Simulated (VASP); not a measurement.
Set up this calculation in VASP 6.6.1, as the native input.

| Quantity | Value |
| --- | --- |
| Task | electric field gradients |
| Functional | LDA |
| Potentials or basis | VASP PAW LDA potentials, release 64 (Te) |
| Cutoff | 520 eV |
| k mesh | 8 × 8 × 8 |
| Occupations | fermi-dirac, width 0.05 eV |
| Spin | no spin polarisation |
| Dipole correction | no |
| Further INCAR settings | ALGO = Normal; EDIFF = 1e-08; NBANDS = 16 |

The structure of Te lies in POSCAR:

```
Te
1.0
    4.2481668808     -2.3790777987      0.0000000000
    4.2481668808      2.3790777987      0.0000000000
   -0.1308833919      0.0000000000      3.9704974388
Te
3
Direct
    0.6760000000      0.6760000000      0.6750000000
    0.3240000000      0.3240000000      0.3250000000
    0.0000000000      0.0000000000      0.0000000000
```

These files were run (other wordings do the same):

INCAR

```
SYSTEM = Te
PREC     = Accurate       ! precision mode
ENCUT    = 520            ! plane-wave cutoff, eV
EDIFF    = 1E-8           ! SCF threshold, eV
ISMEAR   = -1             ! smearing method
SIGMA    = 0.05           ! smearing width, eV
LREAL    = .False.        ! projectors in reciprocal space
LASPH    = .True.         ! aspherical terms in the spheres
NELM     = 80             ! most SCF steps
ALGO     = Normal         ! electronic algorithm
ISIF     = 2              ! what is computed and relaxed
LWAVE    = .False.        ! write WAVECAR
LCHARG   = .False.        ! write CHGCAR
LEFG     = .True.       
NBANDS   = 16             ! bands
```

KPOINTS

```
Automatic mesh
0
Gamma
  8 8 8
  0 0 0
```

Potentials or basis: VASP PAW LDA potentials, release 64 (Te).

Launch:

```console
$ cat potpaw_LDA.64/Te/POTCAR > POTCAR
$ mpirun -np 1 vasp_std > vasp.out
```

It gave:

```
Pressure                                : 4.0 GPa
Largest force                           : 0.435 eV/Å
Band gap on the k mesh                  : zero (bands 9 and 10 overlap by 3.37 eV)
Largest electric field gradient by atom : Te -276.4, -311.7 (each value once) V/Å²
```

Caveat: the cell stands under pressure; without QUAD_EFG the Cq values of the log hold for a quadrupole moment of 1 mb, not for the nuclei; spin-orbit coupling is left out, which moves the levels of the heavy elements.

It took 95 s on 1 thread of Intel(R) Xeon(R) Platinum 8275CL CPU @ 3.00GHz (Skylake/Cascade Lake), with other jobs on the host, peak memory 0.27 GiB.
